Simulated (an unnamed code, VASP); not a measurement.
# Rb3NaO2: VASP beside the unnamed code

```
Rb Na O
1.0
     4.68970    0.00000    0.00000
     0.00000    4.68970    0.00000
     0.00000    0.00000    6.62281
Rb Na O
3 1 2
Direct
  0.50000 0.50000 0.00000
  0.00000 0.00000 0.00000
  0.50000 0.50000 0.50000
  0.00000 0.00000 0.50000
  0.00000 0.50000 0.26348
  0.50000 0.00000 0.73652
```

Change from the starting cell: species swapped into the Li3MnAs2 type (P-4m2, No. 115).

Alike in both runs: functional PBE; k mesh 6 × 6 × 4; occupations gaussian, width 0.02 eV; no spin polarisation.

The unnamed code relaxed the structure, and its values are those at the end. VASP's run is a single point on that final structure, the one shown.

|  | VASP | unnamed code |
| --- | --- | --- |
| version | VASP 6.6.1 | unnamed code |
| potentials or method | VASP PAW PBE potentials, release 64 (Rb_sv, Na_pv, O) | scalar-relativistic, plane waves, PAW |
| plane-wave cutoff (eV) | 520 | 420 |
| valence electrons in the cell | 46 | 48 |

The unnamed code gave:

| Quantity | Value |
| --- | --- |
| gap on the k mesh at the Fermi level (eV) | 1.14 |
| least direct gap on the mesh (eV) | 1.30 |
| pressure (GPa) | 0.0 |

Task: What did VASP give for the same quantities?

Result: gap on the k mesh at the Fermi level (eV): 1.14; least direct gap on the mesh (eV): 1.29; pressure (GPa): 0.1.

With one functional, cell and mesh, what is left measures potentials, basis and numerics. VASP's potentials hold 46 valence electrons a cell and the unnamed code's 48, so a difference there can come from the potentials and not from the codes.

Run times:

- unnamed code: 91 s of wall time on 1 thread of an Intel Xeon at 2.5 GHz (Skylake/Cascade Lake), started by `dft run input.yaml --threads 1 --pin off --max-ram 2560MiB --backend cpu --events-out ev --progress --plain --runs-dir out`.

Each run was timed once on a host shared with other jobs, which can slow it. The unnamed code's time covers its whole relaxation, of 4 steps. The unnamed code was a development build. These times show the scale of the cost.
